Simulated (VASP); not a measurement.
# Li2O (Fm-3m) in VASP: notebook, part 2 of 3

VASP 6.6.1. Earlier steps stand in the parts before.

### Step 3. Single point, PBEsol+D4

This run uses another cell than the first one, of 7.91 Å³/atom, 0.980 times its volume.

INCAR

```
PREC     = Accurate       # precision mode
ENCUT    = 750            # plane-wave cutoff, eV
EDIFF    = 1E-6           # SCF threshold, eV
ISMEAR   = -1             # smearing method
SIGMA    = 0.05           # smearing width, eV
LREAL    = F              # projectors in reciprocal space
LASPH    = T              # aspherical terms in the spheres
NELM     = 120            # most SCF steps
ALGO     = Normal         # electronic algorithm
ISIF     = 2              # what is computed and relaxed
LWAVE    = F              # write WAVECAR
LCHARG   = F              # write CHGCAR
GGA      = PS             # functional
IVDW     = 13             # dispersion correction
NBANDS   = 13             # bands
GGA_COMPAT= F
```

KPOINTS

```
Automatic mesh
0
Gamma
  10 10 10
```

POSCAR

```
Li2O
1.0
    0.0000000000      2.2811448176      2.2811448176
    2.2811448176      0.0000000000      2.2811448176
    2.2811448176      2.2811448176      0.0000000000
O Li
1 2
Direct
    0.0000000000      0.0000000000      0.0000000000
    0.2500000000      0.2500000000      0.2500000000
    0.7500000000      0.7500000000      0.7500000000
```

Potentials or basis: VASP PAW PBE potentials, release 64 (O, Li_sv).

Command:

```sh
> cat potpaw_PBE.64/O/POTCAR potpaw_PBE.64/Li_sv/POTCAR > POTCAR
> mpirun -np 1 vasp_std > vasp.out
```

OUTCAR:

```text
PREC = Accurate
   ENCUT = 750
   EDIFF = 1E-6
   ISMEAR = -1
   LREAL = F
   LASPH = T
   NELM = 120
   ISIF = 2
   GGA = PS
   IVDW = 13

 ion  position               nearest neighbor table
   1  0.000  0.000  0.000-   2 1.98   3 1.98   3 1.98   3 1.98   3 1.98   2 1.98   2 1.98   2 1.98

   2  0.250  0.250  0.250-   1 1.98   1 1.98   1 1.98   1 1.98   3 2.28   3 2.28   3 2.28   3 2.28
                             3 2.28   3 2.28
   3  0.750  0.750  0.750-   1 1.98   1 1.98   1 1.98   1 1.98   2 2.28   2 2.28   2 2.28   2 2.28
                             2 2.28   2 2.28

  LATTYP: Found a face centered cubic cell.
 ALAT       =     4.5622896352

  Lattice vectors:

 A1 = (   0.0000000000,   2.2811448176,   2.2811448176)
 A2 = (   2.2811448176,   0.0000000000,   2.2811448176)
 A3 = (   2.2811448176,   2.2811448176,   0.0000000000)

Analysis of symmetry for initial positions (statically):
=====================================================================
 Subroutine PRICEL returns:
 Original cell was already a primitive cell.

 Routine SETGRP: Setting up the symmetry group for a
 face centered cubic supercell.

 Subroutine GETGRP returns: Found 48 space group operations
 (whereof 48 operations were pure point group operations)
 out of a pool of 48 trial point group operations.

The static configuration has the point symmetry O_h .

Analysis of symmetry for dynamics (positions and initial velocities):
=====================================================================
 Subroutine PRICEL returns:
 Original cell was already a primitive cell.

 Routine SETGRP: Setting up the symmetry group for a
 face centered cubic supercell.

 Subroutine GETGRP returns: Found 48 space group operations
 (whereof 48 operations were pure point group operations)
 out of a pool of 48 trial point group operations.

The dynamic configuration has the point symmetry O_h .

 Subroutine INISYM returns: Found 48 space group operations
 (whereof 48 operations are pure point group operations),
 and found     1 'primitive' translations

----------------------------------------------------------------------------------------

[... 129 lines left out ...]
 NGX is ok and might be reduce to    30
   NGX = 15   NGY = 15   NGZ = 15

 number of electron      12.0000003 magnetization

 Free energy of the ion-electron system (eV)
  ---------------------------------------------------
  ext. energy  EPLUGINS =         0.00000000
  ---------------------------------------------------
  free energy    TOTEN  =       -14.75513173 eV

  energy without entropy =      -14.75513173  energy(sigma->0) =      -14.75513173

 E-fermi :   2.5163     XC(G=0): -10.0829

 val. band max:        1.4212474969   @ k =   0.0000   0.0000   0.0000
 cond. band min:       6.3125596611   @ k =   0.5000   0.5000   0.0000
 fundamental gap:      4.8913121643
 Fermi energy:         2.5162955738

 k-point     1 :       0.0000    0.0000    0.0000
  band No.  band energies     occupation
      1     -40.7804      2.00000
      2     -40.3863      2.00000
      3     -13.9930      2.00000
      4       1.4212      2.00000
      5       1.4212      2.00000
      6       1.4212      2.00000
      7       6.8574      0.00000
      8      13.4329      0.00000
      9      13.4329      0.00000
     10      13.4329      0.00000
     11      20.6424      0.00000
     12      20.6424      0.00000
     13      20.6424      0.00000
[... 354 lines left out ...]
  band No.  band energies     occupation
      1     -40.6500      2.00000
      2     -40.4797      2.00000
      3     -13.7703      2.00000
      4      -0.2983      2.00000
      5       0.2691      2.00000
      6       0.3330      2.00000
      7       7.2853      0.00000
      8      14.2643      0.00000
      9      14.6331      0.00000
     10      15.8567      0.00000
     11      16.6201      0.00000
     12      23.0399      0.00000
     13      23.9159      0.00000

 [... further k-points ...]

------------------------ aborting loop because EDIFF is reached ----------------------------------------

  DFT-D4 for vdW energy calculation

  Edisp (eV):   -0.13582

  FORCE on cell =-STRESS in cart. coord.  units (eV):
  Direction    XX          YY          ZZ          XY          YZ          ZX
  --------------------------------------------------------------------------------------
  -------------------------------------------------------------------------------------
  Total       0.01887     0.01887     0.01887     0.00000     0.00000     0.00000
  in kB       1.27349     1.27349     1.27349     0.00000     0.00000     0.00000
  external pressure =        1.27 kB  Pullay stress =        0.00 kB

 VOLUME and BASIS-vectors are now :
 -----------------------------------------------------------------------------
  energy-cutoff  :      750.00
  volume of cell :       23.74
      direct lattice vectors                 reciprocal lattice vectors
     0.000000000  2.281144818  2.281144818    -0.219188188  0.219188188  0.219188188
     2.281144818  0.000000000  2.281144818     0.219188188 -0.219188188  0.219188188
     2.281144818  2.281144818  0.000000000     0.219188188  0.219188188 -0.219188188

 POSITION                                       TOTAL-FORCE (eV/Angst)
 -----------------------------------------------------------------------------------
      0.00000      0.00000      0.00000        -0.000000     -0.000000      0.000000
      1.14057      1.14057      1.14057         0.000000      0.000000     -0.000000
      3.42172      3.42172      3.42172        -0.000000     -0.000000      0.000000
 -----------------------------------------------------------------------------------
    total drift:                                0.000000     -0.000000      0.000000

  FREE ENERGIE OF THE ION-ELECTRON SYSTEM (eV)
  ---------------------------------------------------
  free  energy   TOTEN  =       -14.8909505724 eV

  energy  without entropy=      -14.8909505724  energy(sigma->0) =      -14.89095057
```

OSZICAR:

```text
N       E                     dE             d eps       ncg     rms          rms(c)
DAV:   1     0.541383281675E+02    0.54138E+02   -0.71855E+03  1222   0.127E+03
DAV:   2    -0.107164165053E+02   -0.64855E+02   -0.62114E+02  1486   0.257E+02
DAV:   3    -0.162719437138E+02   -0.55555E+01   -0.54963E+01  2189   0.557E+01
DAV:   4    -0.163712185066E+02   -0.99275E-01   -0.99262E-01  1430   0.845E+00
DAV:   5    -0.163726976609E+02   -0.14792E-02   -0.14791E-02  1735   0.699E-01    0.702E+00
DAV:   6    -0.148059379984E+02    0.15668E+01   -0.72440E+00  1312   0.143E+01    0.273E+00
DAV:   7    -0.147672572642E+02    0.38681E-01   -0.16883E-01  1532   0.296E+00    0.147E+00
DAV:   8    -0.147566427436E+02    0.10615E-01   -0.68515E-02  1257   0.250E+00    0.403E-01
DAV:   9    -0.147548986481E+02    0.17441E-02   -0.60246E-03  1629   0.648E-01    0.115E-01
DAV:  10    -0.147551492119E+02   -0.25056E-03   -0.52048E-04  1417   0.201E-01    0.433E-02
DAV:  11    -0.147551313575E+02    0.17854E-04   -0.43386E-05  1562   0.715E-02    0.109E-02
DAV:  12    -0.147551317316E+02   -0.37408E-06   -0.49469E-06  1562   0.251E-02
   1 F= -.14890951E+02 E0= -.14890951E+02  d E =-.117586E-10
```

Run time: 33 s. Hardware: 1 thread of Intel Xeon 8259CL, shared host; peak memory 0.17 GiB.

What came out:

```yaml
Free_energy: -14.8910 eV
Pressure: 0.1 GPa
Band_gap_on_the_k_mesh: 4.89 eV, indirect (least direct gap 5.44 eV)
Dispersion_energy_per_atom: -0.045 eV
```

Caveat: the PAW data sets were made with another functional, which shifts forces and pressure a little. A k mesh can miss the band edges.

### Step 4. Single point, PBE

This run uses another cell than the first one, of 8.40 Å³/atom, 1.040 times its volume.

INCAR

```
SYSTEM = Li2O
  PREC = Accurate
  ENCUT = 750
  EDIFF = 1E-6
  ISMEAR = 0
  SIGMA = 0.012
  LREAL = .False.
  LASPH = .True.
  NELM = 120
  ALGO = Normal
  ISIF = 2
  LWAVE = .False.
  LCHARG = .True.
  GGA = PE
  LELF = .True.
  LVHAR = .True.
  NBANDS = 13
  GGA_COMPAT = .False.
```

KPOINTS

```
Automatic mesh
0
Gamma
  10 10 10
  0 0 0
```

POSCAR

```
Li2O
1.0
    0.0000000000      2.3268543819      2.3268543819
    2.3268543819      0.0000000000      2.3268543819
    2.3268543819      2.3268543819      0.0000000000
O Li
1 2
Direct
    0.0000000000      0.0000000000      0.0000000000
    0.2500000000      0.2500000000      0.2500000000
    0.7500000000      0.7500000000      0.7500000000
```

Command:

```sh
> cat potpaw_PBE.64/O/POTCAR potpaw_PBE.64/Li_sv/POTCAR > POTCAR
> mpirun -np 1 vasp_std > vasp.out
```

Wall time 38 s (1 thread of Intel Xeon 8259CL, shared host); peak memory 0.17 GiB.

Results (log left out):

```yaml
Free_energy: -14.3544 eV
Pressure: -1.7 GPa
Band_gap_on_the_k_mesh: 4.94 eV, indirect (least direct gap 5.11 eV)
```

Levels at points of the mesh, in eV from the valence-band top:
```
           k point  band 3  band 4  band 5  band 6  band 7  band 8  band 9  band 10
(0.00, 0.00, 0.00)  -15.41    0.00    0.00    0.00    5.11   11.81   11.81    11.81
(0.50, 0.00, 0.00)  -15.19   -2.72   -0.43   -0.43    9.07    9.59   11.94    11.94
(0.50, 0.50, 0.00)  -15.14   -1.58   -1.34   -1.34    4.94   13.33   13.33    14.43
```

A k mesh can miss the band edges. As with any semilocal functional, this PBE gap is likely too small.

### Step 5. Single point, PBE

This run uses another cell than the first one, of 8.40 Å³/atom, 1.040 times its volume.

INCAR

```
SYSTEM = Li2O
ALGO     = Normal         ! electronic algorithm
EDIFF    = 1E-6           ! SCF threshold, eV
ENCUT    = 750            ! plane-wave cutoff, eV
GGA      = PE             ! functional
GGA_COMPAT= .False.      
ISIF     = 2              ! what is computed and relaxed
ISMEAR   = 0              ! smearing method
LASPH    = .True.         ! aspherical terms in the spheres
LCHARG   = .False.        ! write CHGCAR
LREAL    = .False.        ! projectors in reciprocal space
LWAVE    = .False.        ! write WAVECAR
NBANDS   = 13             ! bands
NELM     = 120            ! most SCF steps
PREC     = Accurate       ! precision mode
SIGMA    = 0.013000000000000001 ! smearing width, eV
```

KPOINTS

```
k-points
0
Gamma
  10 10 10
  0 0 0
```

POSCAR is that of step 4.

Command:

```sh
> cat potpaw_PBE.64/O/POTCAR potpaw_PBE.64/Li_sv/POTCAR > POTCAR
> mpirun -np 1 vasp_std > vasp.out
```

Wall time 45 s (1 thread of Intel Xeon 8259CL, shared host); peak memory 0.17 GiB.

Results (log left out):

* Free energy: -14.3544 eV
* Pressure: -1.7 GPa
* Band gap on the k mesh: 4.94 eV, indirect (least direct gap 5.11 eV)

Levels at points of the mesh, in eV from the valence-band top:
| k point | band 4 | band 5 | band 6 | band 7 | band 8 | band 9 |
| --- | --- | --- | --- | --- | --- | --- |
| (0.00, 0.00, 0.00) | 0.00 | 0.00 | 0.00 | 5.11 | 11.81 | 11.81 |
| (0.50, 0.00, 0.00) | -2.72 | -0.43 | -0.43 | 9.07 | 9.59 | 11.94 |
| (0.50, 0.50, 0.00) | -1.58 | -1.34 | -1.34 | 4.94 | 13.33 | 13.33 |

A k mesh can miss the band edges. Expect the measured gap to be larger: semilocal functionals such as PBE lack the derivative discontinuity.

[end of part 2 of 3]
